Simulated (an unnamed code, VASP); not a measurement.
## Two plane-wave programs on V

The input INCAR:

```
PREC = Accurate ; ENCUT = 500
EDIFF = 1E-7 ; ISMEAR = 0
SIGMA = 0.1 ; LREAL = False
LASPH = True ; NELM = 120
ALGO = Normal ; ISIF = 3
LWAVE = False ; LCHARG = False
GGA = PS ; IBRION = 2
NSW = 100 ; EDIFFG = -0.002
GGA_COMPAT = False ; NELMIN = 4
```

The input KPOINTS:

```
Automatic mesh
0
Gamma
  20 20 20
```

File POSCAR:

```
V
1.0
   -1.4750000000      1.4750000000      1.4750000000
    1.4750000000     -1.4750000000      1.4750000000
    1.4750000000      1.4750000000     -1.4750000000
V
1
Direct
    0.0000000000      0.0000000000      0.0000000000
```

Input for the unnamed code:

```yaml
crystal:
  lattice:
    - [-1.475, 1.475, 1.475]
    - [1.475, -1.475, 1.475]
    - [1.475, 1.475, -1.475]
  atoms:
    - { symbol: V, position: [0.0, 0.0, 0.0] }
basis:
  ecutwfc: 420
kpoints:
  mp_grid: { grid: [20, 20, 20] }
hamiltonian:
  xc: pbesol
  pseudopotentials: { kind: paw, paw: { folder: soft_1 } }
scf:
  occupations: { method: gaussian, width: 0.1 }
output:
  forces: true
  stress: true
  eigenvalues: true
  write_density: true
  write_potential: true
  elf: true
  volumetric_format: npy
relax:
  adjacent_minimum: "off"
  f_tol: 0.002
  max_steps: 80
  cell: { stress_tol: 0.02 }
```

Alike in both runs: task relaxation of cell and atoms; functional PBEsol; k mesh 20 × 20 × 20; occupations gaussian, width 0.1 eV; no spin polarisation.

```csv
,VASP,unnamed code
version,VASP 6.6.1,unnamed code
potentials or method,"VASP PAW PBE potentials, release 64 (V_sv)","scalar-relativistic, plane waves, PAW"
plane-wave cutoff (eV),500,420
valence electrons in the cell,13,13
```

|  | VASP | unnamed code | unnamed code less VASP |
| --- | --- | --- | --- |
| gap on the k mesh at the Fermi level, each at its own relaxed structure (eV) | none | none | - |
| relaxed volume (Å³/atom) | 12.96 | 12.96 | -0.003 |
| relaxed length of the cell vector where the two differ most in proportion (Å) | 2.563 | 2.563 | -0.0002 |

VASP's potentials were made for PBE, not for PBEsol, and the unnamed code warns of the same on its side. A gap of «none» marks a metal or a gap that the smearing closes.

Run times:

|  | unnamed code | VASP |
| --- | --- | --- |
| wall time | 2.7 s | not given |
| run on | 4 threads | 1 core |
| processor | AMD EPYC 7R43 (Zen 3) | AMD EPYC 7R43 (Zen 3) |
| launch command | `dft run input.yaml --threads 4 --pin off --max-ram 10240MiB --backend cpu --events-out ev --progress --plain --runs-dir out` | `mpirun -np 1 vasp_std > vasp.out` |

Each time is that of a single run on a host shared with other jobs, which can slow it. The unnamed code's time covers its whole relaxation, of 4 steps. The unnamed code was a development build. These times show the scale of the cost.
